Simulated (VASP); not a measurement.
# Ge32H (a cell with a defect) in VASP: a series of runs

Aim: see how the results for Ge32H (a cell with a defect) move with the level of theory and the settings. Levels: PBEsol, PBE. Tasks: single point.

Program: VASP 6.6.1. These are calculated values, not measurements. Logs are shortened: lines on timing, memory, paths and dates and some standing lists are left out, and cuts for length are marked.

**1. The cell of the first run**

The cell holds a defect, 33 atoms: a = 9.824 Å, b = 9.824 Å, c = 9.824 Å, α = 109.47°, β = 109.47°, γ = 109.47°.

**2. Single point, PBEsol**

Input file INCAR:

```
SYSTEM = Ge32H
PREC = Accurate
ENCUT = 410
EDIFF = 1E-6
ISMEAR = -1
SIGMA = 0.01
LREAL = Auto
LASPH = .True.
NELM = 120
ALGO = Normal
ISIF = 2
LWAVE = .False.
LCHARG = .False.
GGA = PS
NBANDS = 246
NELECT = 448.0
GGA_COMPAT = .False.
```

Input file KPOINTS:

```
Automatic mesh
0
Gamma
  1 1 1
  0.25 0.25 0.25
```

Input file POSCAR:

```
Ge32H
1.0
   -5.6721686400      5.6721686400      5.6721686400
    5.6721686400     -5.6721686400      5.6721686400
    5.6721686400      5.6721686400     -5.6721686400
Ge H
32 1
Direct
    0.0010473200     -0.0014532500     -0.0017732300
   -0.0029226900      0.2478811900      0.7503240900
    0.0772723200      0.4969625000      0.4966301100
   -0.0029202000      0.7506526500      0.2475692800
    0.2462701900     -0.0002445500      0.7459783500
    0.2458695900      0.2397390800      0.4968053000
    0.2458703000      0.4971219900      0.2394039000
    0.2462728300      0.7463015400     -0.0005593900
    0.4996554000     -0.0043367500      0.4967879600
    0.4935900400      0.2412425100      0.2409286800
    0.4996694500      0.4971075500     -0.0046575300
    0.5031976000      0.7544994300      0.7541853900
    0.7435806300     -0.0056010200      0.2432632500
    0.7435710000      0.2435720800     -0.0059287600
    0.7494024700      0.4971285900      0.7525677400
    0.7493931000      0.7528979900      0.4968141400
   -0.0015041900     -0.0003018400      0.7493293300
   -0.0077158200      0.2343759300      0.4967908600
   -0.0077301600      0.4971093900      0.2340321400
   -0.0015063000      0.7496469800     -0.0006241300
    0.2503652800     -0.0066503300      0.4967960400
    0.2452045500      0.2501101800      0.2497897200
    0.2503705700      0.4971124700     -0.0069878600
    0.2548623900      0.7596283000      0.7593084700
    0.4958510800     -0.0055603800      0.2466661500
    0.4958450400      0.2469814200     -0.0058780000
    0.4922119600      0.4971283800      0.7437471800
    0.4922025300      0.7440757100      0.4968101700
    0.7540846300      0.0008461300      0.0005286600
    0.7459484100      0.2445981900      0.7468808700
    0.7184578600      0.4970481700      0.4967220600
    0.7459464700      0.7472059300      0.2442816400
    0.2394698300      0.4970418300      0.4966997700
```

Potentials or basis: VASP PAW PBE potentials, release 64 (Ge_d, H).

On the command line:

```sh
$ cat potpaw_PBE.64/Ge_d/POTCAR potpaw_PBE.64/H/POTCAR > POTCAR
$ mpirun -np 1 vasp_std > vasp.out
```

OUTCAR:

```text
SYSTEM = Ge32H
   PREC = Accurate
   ENCUT = 410
   EDIFF = 1E-6
   ISMEAR = -1
   LREAL = Auto
   LASPH = .True.
   NELM = 120
   ISIF = 2
   GGA = PS
   NELECT = 448.0

 ion  position               nearest neighbor table
   1  0.001  0.999  0.998-  17 2.44  20 2.44  29 2.44  22 2.45
   2  0.997  0.248  0.750-  18 2.43  17 2.44  23 2.44  30 2.45
   3  0.077  0.497  0.497-  33 1.59  18 2.43  19 2.43  24 2.43
   4  0.997  0.751  0.248-  19 2.43  20 2.44  21 2.44  32 2.45
   5  0.246  1.000  0.746-  24 2.43  26 2.44  21 2.44  17 2.45
   6  0.246  0.240  0.497-  21 2.44  27 2.46  22 2.46  18 2.47
[... 22 lines left out ...]
  29  0.754  0.001  0.001-  12 2.44   1 2.44  14 2.44  13 2.44
  30  0.746  0.245  0.747-  14 2.44   9 2.44   2 2.45  15 2.45
  31  0.718  0.497  0.497-  10 2.43  15 2.43  16 2.43
  32  0.746  0.747  0.244-  13 2.44  11 2.44   4 2.45  16 2.45
  33  0.239  0.497  0.497-   3 1.59

  LATTYP: Found a body centered cubic cell.
 ALAT       =    11.3443372800

  Lattice vectors:

 A1 = (  -5.6721686400,   5.6721686400,   5.6721686400)
 A2 = (   5.6721686400,  -5.6721686400,   5.6721686400)
 A3 = (   5.6721686400,   5.6721686400,  -5.6721686400)

Analysis of symmetry for initial positions (statically):
=====================================================================
 Subroutine PRICEL returns:
 Original cell was already a primitive cell.

 Routine SETGRP: Setting up the symmetry group for a
 body centered cubic supercell.

 Subroutine GETGRP returns: Found  1 space group operations
 (whereof  1 operations were pure point group operations)
 out of a pool of 48 trial point group operations.

The static configuration has the point symmetry C_1 .

Analysis of symmetry for dynamics (positions and initial velocities):
=====================================================================
 Subroutine PRICEL returns:
 Original cell was already a primitive cell.

 Routine SETGRP: Setting up the symmetry group for a
 body centered cubic supercell.

 Subroutine GETGRP returns: Found  1 space group operations
 (whereof  1 operations were pure point group operations)
 out of a pool of 48 trial point group operations.

The dynamic configuration has the point symmetry C_1 .

 Subroutine INISYM returns: Found  1 space group operations
 (whereof  1 operations are pure point group operations),
 and found     1 'primitive' translations

----------------------------------------------------------------------------------------

                                     Primitive cell

  volume of cell :     729.9740

  direct lattice vectors                    reciprocal lattice vectors
    -5.672168640  5.672168640  5.672168640     0.000000000  0.088149706  0.088149706
     5.672168640 -5.672168640  5.672168640     0.088149706  0.000000000  0.088149706
     5.672168640  5.672168640 -5.672168640     0.088149706  0.088149706  0.000000000

  length of vectors
     9.824484274  9.824484274  9.824484274     0.124662510  0.124662510  0.124662510

  position of ions in fractional coordinates (direct lattice)
     0.001047320  0.998546750  0.998226770
     0.997077310  0.247881190  0.750324090
     0.077272320  0.496962500  0.496630110
     0.997079800  0.750652650  0.247569280
     0.246270190  0.999755450  0.745978350
     0.245869590  0.239739080  0.496805300
[... 25 lines left out ...]
     0.745946470  0.747205930  0.244281640
     0.239469830  0.497041830  0.496699770

  ion indices of the primitive-cell ions
   primitive index   ion index
                 1           1
                 2           2
                 3           3
                 4           4
                 5           5
                 6           6
[... 25 lines left out ...]
                32          32
                33          33

----------------------------------------------------------------------------------------

 KPOINTS: Automatic mesh

Automatic generation of k-mesh.
 Grid dimensions read from file:
 generate k-points for:    1    1    1

 Generating k-lattice:

  Cartesian coordinates                     Fractional coordinates (reciprocal lattice)
     0.000000000  0.088149706  0.088149706     1.000000000  0.000000000  0.000000000
     0.088149706  0.000000000  0.088149706     0.000000000  1.000000000  0.000000000
     0.088149706  0.088149706  0.000000000     0.000000000  0.000000000  1.000000000

  Length of vectors
     0.124662510  0.124662510  0.124662510

  Shift w.r.t. Gamma in fractional coordinates (k-lattice)
     0.250000000  0.250000000  0.250000000

 Subroutine IBZKPT returns following result:
 ===========================================

 Found      1 irreducible k-points:

 Following reciprocal coordinates:
            Coordinates               Weight
  0.250000  0.250000  0.250000      2.000000
   k-points           NKPTS =      1   k-points in BZ     NKDIM =      1   number of bands    NBANDS=    246
   number of dos      NEDOS =    301   number of ions     NIONS =     33
   total plane-waves  NPLWV = 343000
   dimension x,y,z NGX =    70 NGY =   70 NGZ =   70
   dimension x,y,z NGXF=   140 NGYF=  140 NGZF=  140
   ions per type =              32   1
   NGX,Y,Z   is equivalent  to a cutoff of  11.85, 11.85, 11.85 a.u.
   NGXF,Y,Z  is equivalent  to a cutoff of  23.69, 23.69, 23.69 a.u.
 SYSTEM =  Ge32H
   PREC   = accura    normal or accurate (medium, high low for compatibility)
   ISTART =      0    job   : 0-new  1-cont  2-samecut
   ICHARG =      2    charge: 1-file 2-atom 10-const
   ISPIN  =      1    spin polarized calculation?
   LNONCOLLINEAR =      F non collinear calculations
   LSORBIT =      F    spin-orbit coupling
   LASPH  =      T    aspherical Exc in radial PAW
   ENCUT  =  410.0 eV  30.13 Ry    5.49 a.u.  16.22 16.22 16.22*2*pi/ulx,y,z
   NELM   =    120;   NELMIN=  2; NELMDL= -5     # of ELM steps
   EDIFF  = 0.1E-05   stopping-criterion for ELM
   LREAL  =      T    real-space projection
   EDIFFG = 0.1E-04   stopping-criterion for IOM
   NSW    =      0    number of steps for IOM
   IBRION =     -1    ionic relax: 0-MD 1-quasi-New 2-CG
   NFREE  =      0    steps in history (QN), initial steepest desc. (CG)
   ISIF   =      2    stress and relaxation
   ISYM   =      2    0-nonsym 1-usesym 2-fastsym
   POTIM  = 0.5000    time-step for ionic-motion
   TEBEG  =    0.0;   TEEND  =   0.0 temperature during run
   PSTRESS=    0.0 pullay stress
   NELECT =     448.0000    total number of electrons
   NUPDOWN=      -1.0000    fix difference up-down
   EMIN   =  10.00;   EMAX   =-10.00  energy-range for DOS
   EFERMI =   0.00;   METHOD = LEGACY
   ISMEAR =    -1;   SIGMA  =   0.01  broadening in eV -4-tet -1-fermi 0-gaus
   EFERMI_NEDOS =   21; number of points for ismear=-14 and -15
   IALGO  =     38    algorithm
   IMIX   =      4    mixing-type and parameters
     AMIX     =   0.40;   BMIX     =  1.00
     AMIX_MAG =   1.60;   BMIX_MAG =  1.00
  volume/ion in A,a.u.               =      22.12       149.28
  Fermi-wavevector in a.u.,A,eV,Ry     =   1.391228  2.629040 26.334292  1.935516
  Thomas-Fermi vector in A             =   2.515087
   LORBIT       =      0    0 simple, 1 ext, 2 COOP (PROOUT), +10 PAW based schemes
   GGA     = PS    functional components
   LHFCALC =     F    Hartree Fock is set to
   AEXX    =    0.0000 exact exchange contribution
   IVDW    =     0    specifies the selected vdW correction
   LEPSILON=     F    determine dielectric tensor
   LRPA    =     F    only Hartree local field effects (RPA)
 non-spin polarized calculation
  energy-cutoff  :      410.00
  volume of cell :      729.97
 maximum number of plane-waves:     13868
 NGX is ok and might be reduce to    64

 number of electron     447.9999999 magnetization

 Free energy of the ion-electron system (eV)
  ---------------------------------------------------
  ext. energy  EPLUGINS =         0.00000000
  ---------------------------------------------------
  free energy    TOTEN  =      -160.74490051 eV

  energy without entropy =     -160.74490051  energy(sigma->0) =     -160.74490051

 E-fermi :   4.3413     XC(G=0): -10.0637

 val. band max:        4.0119187156   @ k =   0.2500   0.2500   0.2500
 cond. band min:       4.7372482780   @ k =   0.2500   0.2500   0.2500
 fundamental gap:      0.7253295624
 Fermi energy:         4.3412590023

 k-point     1 :       0.2500    0.2500    0.2500
  band No.  band energies     occupation
      1     -20.4082      2.00000
      2     -20.3553      2.00000
      3     -20.3553      2.00000
      4     -20.2643      2.00000
      5     -20.2643      2.00000
      6     -20.0369      2.00000
[... 228 lines left out ...]
    235       6.1711      0.00000
    236       6.2056      0.00000
 [bands above 236 left out]

------------------------ aborting loop because EDIFF is reached ----------------------------------------

  FORCE on cell =-STRESS in cart. coord.  units (eV):
  Direction    XX          YY          ZZ          XY          YZ          ZX
  --------------------------------------------------------------------------------------
  -------------------------------------------------------------------------------------
  Total       -6.2147288     -6.2127008     -6.2143539      1.9269874     -1.9251523      1.9304509
  in kB      -13.6403454    -13.6358944    -13.6395226      4.2294322     -4.2254044      4.2370340
  external PRESSURE =     -13.6385874 kB  Pullay stress =       0.0000000 kB

 VOLUME and BASIS-vectors are now :
 -----------------------------------------------------------------------------
  energy-cutoff  :      410.00
  volume of cell :      729.97
      direct lattice vectors                 reciprocal lattice vectors
    -5.672168640  5.672168640  5.672168640     0.000000000  0.088149706  0.088149706
     5.672168640 -5.672168640  5.672168640     0.088149706  0.000000000  0.088149706
     5.672168640  5.672168640 -5.672168640     0.088149706  0.088149706  0.000000000

 POSITION                                       TOTAL-FORCE (eV/Angst)
 -----------------------------------------------------------------------------------
     11.32010      0.00413      0.00776         0.004830     -0.005511     -0.005876
      0.00640      8.50553      2.80565        -0.008639      0.007178      0.001269
      5.19752      0.43642      0.44019        -0.026954      0.031770      0.031687
      0.00648      2.80203      8.50918        -0.008794      0.000047      0.007289
      8.50521     -0.04258      2.83635        -0.000766      0.006485      0.008914
      2.78319      2.85274     -0.06351         0.012197     -0.014541      0.015454
[... 25 lines left out ...]
      1.39275      1.37846      7.08381         0.000333     -0.007199      0.003068
      4.27836      1.35637      1.36025        -0.031631      0.031661      0.031506
 -----------------------------------------------------------------------------------
    total drift:                                0.007034      0.002304      0.000789

  FREE ENERGIE OF THE ION-ELECTRON SYSTEM (eV)
  ---------------------------------------------------
  free  energy   TOTEN  =      -160.7449005129 eV

  energy  without entropy=     -160.7449005129  energy(sigma->0) =     -160.74490051
```

Run time: 14 min. Hardware: 1 thread of Oxide Virtual Turin-like, shared host; peak memory 0.68 GiB.

Results:

* Free energy: -160.7449 eV
* Largest force: 0.095 eV/Å

Forces on the atoms (eV/Å):
```
Ge   0.005 -0.006 -0.006
Ge  -0.009  0.007  0.001
Ge  -0.027  0.032  0.032
Ge  -0.009  0.000  0.007
Ge  -0.001  0.006  0.009
Ge   0.012 -0.015  0.015
Ge   0.013  0.015 -0.015
Ge  -0.001  0.009  0.007
Ge   0.006 -0.007 -0.005
Ge   0.013  0.006  0.007
Ge   0.006 -0.006 -0.007
Ge  -0.019 -0.013 -0.013
Ge  -0.009  0.009 -0.004
Ge  -0.009 -0.005  0.009
Ge  -0.010 -0.009  0.008
Ge  -0.010  0.008 -0.008
Ge   0.008 -0.002  0.004
Ge  -0.008  0.011  0.032
Ge  -0.008  0.033  0.011
Ge   0.009  0.004 -0.002
Ge   0.004 -0.003 -0.001
Ge   0.016 -0.016 -0.016
Ge   0.005 -0.001 -0.003
Ge  -0.028  0.010  0.009
Ge  -0.004 -0.003 -0.007
Ge  -0.004 -0.007 -0.002
Ge   0.017 -0.014 -0.016
Ge   0.016 -0.016 -0.014
Ge   0.000 -0.003 -0.004
Ge   0.000  0.003 -0.008
Ge   0.057 -0.054 -0.054
Ge   0.000 -0.007  0.003
H   -0.032  0.032  0.032
```

Caveat: the k points lie up to 0.78 Å⁻¹ apart; the cell carries a net charge on a neutralising background, which shifts energy and pressure; the cell is charged against a uniform background, so pressure and absolute levels hang on convention; the PAW data sets were made with another functional, which shifts forces and pressure a little.

(Continued in part 2 of 2.)
